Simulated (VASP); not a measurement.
Write the native input for VASP 6.6.1 that does the following.

```
Task                   : single point
Functional             : PBE
Potentials or basis    : VASP PAW PBE potentials, release 64 (Ta_pv)
Cutoff                 : 500 eV
k mesh                 : 14 × 14 × 14
Occupations            : fermi-dirac, width 0.05 eV
Spin                   : no spin polarisation
Dipole correction      : no
Further INCAR settings : ALGO = Normal; EDIFF = 1e-06; NBANDS = 12
```

The structure of Ta lies in POSCAR:

```
Ta
1.0
    0.0000000000      2.1527323733      2.1527323733
    2.1527323733      0.0000000000      2.1527323733
    2.1527323733      2.1527323733      0.0000000000
Ta
1
Direct
    0.0000000000      0.0000000000      0.0000000000
```

This cell differs from its parent crystal: volume scaled by 1.06.

These files were run (other wordings do the same):

INCAR

```
SYSTEM = Ta
ALGO = Normal ; EDIFF = 1E-6
ENCUT = 500 ; GGA = PE
GGA_COMPAT = .FALSE. ; ISIF = 2
ISMEAR = -1 ; LASPH = .TRUE.
LCHARG = .FALSE. ; LREAL = .FALSE.
LWAVE = .FALSE. ; NBANDS = 12
NELM = 120 ; PREC = Accurate
SIGMA = 0.05
```

KPOINTS

```
k-points
0
G
  14 14 14
  0 0 0
```

Potentials or basis: VASP PAW PBE potentials, release 64 (Ta_pv).

Run with:

```bash
$ cat potpaw_PBE.64/Ta_pv/POTCAR > POTCAR
$ mpirun -np 1 vasp_std > vasp.out
```

Results of the run:

```yaml
Pressure: -10.0 GPa
```

It took 26 s on 1 thread of Intel Xeon 8259CL, on a shared host, peak memory 0.15 GiB.
